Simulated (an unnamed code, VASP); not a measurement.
Ir in VASP and in the unnamed code

```
Ir
1.0
     0.00000    1.94850    1.94850
     1.94850    0.00000    1.94850
     1.94850    1.94850    0.00000
Ir
1
Direct
  0.00000 0.00000 0.00000
```

Change from the starting cell: strain +0.015 along x and y, +0.015 along z, atoms carried along.

Alike in both runs: task single point; functional PBEsol; k mesh 22 × 22 × 22; occupations gaussian, width 0.15 eV; no spin polarisation.

|  | VASP | unnamed code |
| --- | --- | --- |
| version | VASP 6.6.1 | unnamed code |
| potentials or method | VASP PAW PBE potentials, release 64 (Ir) | scalar-relativistic, plane waves, PAW |
| plane-wave cutoff (eV) | 520 | 420 |
| valence electrons in the cell | 9 | 17 |

The unnamed code gave:

```
gap on the k mesh at the Fermi level (eV) : none
pressure (GPa)                            : -17.5
```

Which values does VASP return?

gap on the k mesh at the Fermi level (eV): none; pressure (GPa): -16.8.

VASP's potentials were made for PBE, not for PBEsol. A gap of «none» marks a metal or a gap that the smearing closes. The functional is the same, so the differences come from potentials, cutoffs and numerics. VASP's potentials hold 9 valence electrons a cell and the unnamed code's 17, so a difference there can come from the potentials and not from the codes.

Neither program's run includes spin-orbit coupling.

How long it took:

- unnamed code: 4.5 s of wall time on 1 thread of an Intel Xeon Platinum 8259CL (Skylake/Cascade Lake), started by `dft run input.yaml --threads 1 --pin off --max-ram 2560MiB --backend cpu --events-out ev --progress --plain --runs-dir out`.

Each run was timed once on a host shared with other jobs, which can slow it. A run may also have computed things that aren't shown. The unnamed code was a development build.
